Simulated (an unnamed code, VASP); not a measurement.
**One calculation of TaSi2, two programs**

File INCAR:

```
SYSTEM = TaSi2
  PREC = Accurate
  ENCUT = 520
  EDIFF = 1E-6
  ISMEAR = 0
  SIGMA = 0.15
  LREAL = .FALSE.
  LASPH = .TRUE.
  NELM = 100
  ALGO = Normal
  ISIF = 2
  LWAVE = .FALSE.
  LCHARG = .TRUE.
  GGA = PS
  LELF = .TRUE.
  LVHAR = .TRUE.
  NBANDS = 38
```

The input KPOINTS:

```
regular mesh
0
G
  12 12 6
  0 0 0
```

The input POSCAR:

```
TaSi2
1.0
    4.7608595319      0.0000000000      0.0000000000
   -2.3804297659      4.1230252985      0.0000000000
    0.0000000000      0.0000000000      6.3918895460
Ta Si
3 6
Direct
    0.5000000000      0.0000000000      0.5000000000
    0.5000000000      0.5000000000      0.8333333333
    0.0000000000      0.5000000000      0.1666666667
    0.1592675430      0.3185350860      0.5000000000
    0.8407324570      0.1592675430      0.8333333333
    0.6814649140      0.8407324570      0.1666666667
    0.8407324570      0.6814649140      0.5000000000
    0.1592675430      0.8407324570      0.8333333333
    0.3185350860      0.1592675430      0.1666666667
```

Input for the unnamed code:

```yaml
crystal:
  lattice:
    - [4.7608595319, 0.0, 0.0]
    - [-2.3804297659, 4.1230252985, 0.0]
    - [0.0, 0.0, 6.391889546]
  atoms:
    - { symbol: Ta, position: [0.5, 0.0, 0.5] }
    - { symbol: Ta, position: [0.5, 0.5, 0.8333333333] }
    - { symbol: Ta, position: [0.0, 0.5, 0.1666666667] }
    - { symbol: Si, position: [0.159267543, 0.318535086, 0.5] }
    - { symbol: Si, position: [0.840732457, 0.159267543, 0.8333333333] }
    - { symbol: Si, position: [0.681464914, 0.840732457, 0.1666666667] }
    - { symbol: Si, position: [0.840732457, 0.681464914, 0.5] }
    - { symbol: Si, position: [0.159267543, 0.840732457, 0.8333333333] }
    - { symbol: Si, position: [0.318535086, 0.159267543, 0.1666666667] }
basis:
  ecutwfc: 420
kpoints:
  mp_grid: { grid: [12, 12, 6] }
hamiltonian:
  xc: pbesol
scf:
  occupations: { method: gaussian, width: 0.15 }
output:
  forces: true
  stress: true
  eigenvalues: true
```

Change from the starting cell: strain +0.000 along x and y, -0.025 along z, atoms carried along.

Alike in both runs: task single point; functional PBEsol; k mesh 12 × 12 × 6; occupations gaussian, width 0.15 eV; no spin polarisation.

|  | VASP | unnamed code |
| --- | --- | --- |
| version | VASP 6.6.1 | unnamed code |
| potentials or method | VASP PAW PBE potentials, release 64 (Ta_pv, Si) | scalar-relativistic, plane waves, PAW |
| plane-wave cutoff (eV) | 520 | 420 |
| valence electrons in the cell | 57 | 63 |

|  | VASP | unnamed code | unnamed code less VASP |
| --- | --- | --- | --- |
| gap on the k mesh at the Fermi level (eV) | none | none | - |
| pressure (GPa) | 6.5 | 6.2 | -0.37 |
| traceless stress, the component that is largest in VASP (GPa) | 7.15 | 7.07 | -0.075 |
| rms of the force components (eV/Å) | 0.042 | 0.040 | -0.0019 |

VASP's potentials were made for PBE, not for PBEsol. Atom by atom the forces differ by 0.002 eV/Å (rms over components). A gap of «none» marks a metal or a gap that the smearing closes. VASP's potentials hold 57 valence electrons a cell and the unnamed code's 63, so a difference there can come from the potentials and not from the codes.

Neither program's run includes spin-orbit coupling.

Run times:

|  | unnamed code | VASP |
| --- | --- | --- |
| wall time | 7.8 s | not given |
| run on | 2 threads | 1 core |
| processor | Intel Xeon 6975P-C (Granite Rapids) | Intel Xeon 8259CL |
| launch command | `dft run input.yaml --threads 2 --pin off --max-ram 5120MiB --backend cpu --events-out ev --progress --plain --runs-dir out` | `mpirun -np 1 vasp_std > vasp.out` |

Each time is that of a single run on a host shared with other jobs, which can slow it. A run may also have computed things that aren't shown. The unnamed code was a development build.
